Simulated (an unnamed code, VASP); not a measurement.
**Ti2C: VASP beside the unnamed code**

```xyz
3
Lattice="1.5407 0.8895 4.8138 -1.5407 0.8895 4.8138 0.0000 -1.7790 4.8138" Properties=species:S:1:pos:R:3 pbc="T T T"
Ti    0.0064   -0.0341   10.9014
Ti    0.0183    0.0481    3.5532
C     0.0068    0.0168    7.2505
```

Change from the starting cell: atoms moved at random, drawn with an rms of 0.05 Å.

Alike in both runs: task single point; functional PBEsol; k mesh 10 × 10 × 10; occupations fermi-dirac, width 0.05 eV; no spin polarisation.

|  | VASP | unnamed code |
| --- | --- | --- |
| version | VASP 6.6.1 | unnamed code |
| potentials or method | VASP PAW PBE potentials, release 64 (Ti_sv, C) | unnamed-code PAW |
| plane-wave cutoff (eV) | 520 | 420 |
| valence electrons in the cell | 28 | 28 |

The unnamed code gave:

```
gap on the k mesh at the Fermi level (eV)                     : none
pressure (GPa)                                                : -4.5
traceless stress, the component that is largest in VASP (GPa) : -3.60
rms of the force components (eV/Å)                            : 0.283
```

Task: Which values does VASP return?

Result: gap on the k mesh at the Fermi level (eV): none; pressure (GPa): -4.3; traceless stress, the component that is largest in VASP (GPa): -3.61; rms of the force components (eV/Å): 0.280.

VASP's potentials were made for PBE, not for PBEsol. Atom by atom the forces differ by 0.012 eV/Å (rms over components). A gap of «none» marks a metal or a gap that the smearing closes. With one functional, cell and mesh, what is left measures potentials, basis and numerics.

How long it took:

|  | VASP | unnamed code |
| --- | --- | --- |
| wall time | not given | 18 s |
| run on | 1 core | 1 thread |
| processor | Intel Xeon 6975P-C | Intel Xeon at 2.3 GHz |
| launch command | `mpirun -np 1 vasp_std > vasp.out` | `dft run input.yaml --threads 1 --pin off --max-ram 3584MiB --backend cpu --events-out ev --progress --plain --runs-dir out` |

Each run was timed once on a host shared with other jobs, which can slow it. A time includes anything else that the run computed. The unnamed code was a development build.
